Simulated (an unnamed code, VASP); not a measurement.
**Os: VASP beside the unnamed code**

```
Os
1.0
     2.77008    0.00000    0.00000
    -1.38504    2.39896    0.00000
     0.00000    0.00000    4.37654
Os
2
Direct
  0.66667 0.33333 0.75000
  0.33333 0.66667 0.25000
```

Alike in both runs: task single point; functional r2SCAN; k mesh 11 × 11 × 6; occupations fermi-dirac, width 0.05 eV; no spin polarisation.

|  | VASP | unnamed code |
| --- | --- | --- |
| version | VASP 6.6.1 | unnamed code |
| potentials or method | VASP PAW PBE potentials, release 64 (Os) | unnamed-code PAW |
| plane-wave cutoff (eV) | 520 | 500 |
| valence electrons in the cell | 16 | 32 |

```csv
,VASP,unnamed code,unnamed code less VASP
gap on the k mesh at the Fermi level (eV),none,none,-
pressure (GPa),-13.8,-14.4,-0.63
"traceless stress, the component that is largest in VASP (GPa)",-1.11,-1.09,+0.023
```

VASP's potentials were made for PBE, not for r2SCAN. A gap of «none» marks a metal or a gap that the smearing closes. With one functional, cell and mesh, what is left measures potentials, basis and numerics. VASP's potentials hold 16 valence electrons a cell and the unnamed code's 32, so a difference there can come from the potentials and not from the codes.

Spin-orbit coupling is off throughout.

Time and hardware:

|  | VASP | unnamed code |
| --- | --- | --- |
| wall time | not given | 2.4 s |
| run on | 1 core | 2 threads |
| processor | Intel Xeon 8259CL | AMD EPYC 7R13 (Zen 3) |
| launch command | `mpirun -np 1 vasp_std > vasp.out` | `dft run input.yaml --threads 2 --pin off --max-ram 5632MiB --backend cpu --events-out ev --progress --plain --runs-dir out` |

Each time is that of a single run on a shared host, so it is rough. A time includes anything else that the run computed. The unnamed code was a development build. These times show the scale of the cost.
